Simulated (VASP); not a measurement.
Input of a VASP 6.6.1 run:

INCAR

```
PREC = Accurate
ENCUT = 500
EDIFF = 1E-6
ISMEAR = -1
SIGMA = 0.05
LREAL = F
LASPH = T
NELM = 120
ALGO = Normal
ISIF = 2
LWAVE = F
LCHARG = F
GGA = PE
NBANDS = 17
GGA_COMPAT = F
```

File KPOINTS:

```
Automatic mesh
0
Gamma
  7 7 7
```

The input POSCAR:

```
TlCl
1.0
    3.7557331408      0.0000000000      0.0000000000
    0.0000000000      3.7557331408      0.0000000000
    0.0000000000      0.0000000000      3.7557331408
Tl Cl
1 1
Direct
    0.0000000000      0.0000000000      0.0000000000
    0.5000000000      0.5000000000      0.5000000000
```

Potentials or basis: VASP PAW PBE potentials, release 64 (Tl_d, Cl).

Command:

```sh
$ cat potpaw_PBE.64/Tl_d/POTCAR potpaw_PBE.64/Cl/POTCAR > POTCAR
$ mpirun -np 1 vasp_std > vasp.out
```

Q: Estimate the pressure.

A: 3.2 GPa.

Q: What does it give for the band gap on the k mesh?

A: 2.46 eV.

Caveat: the cell stands under pressure; spin-orbit coupling is left out, which moves the levels of the heavy elements; an odd mesh through Γ misses points on the zone boundary, where band edges can lie.

The PBE single point behind this (2 atoms in its input) took 21 s (wall time) on one MPI rank of Intel Xeon 8259CL. The host was shared with other jobs, which can slow a run.
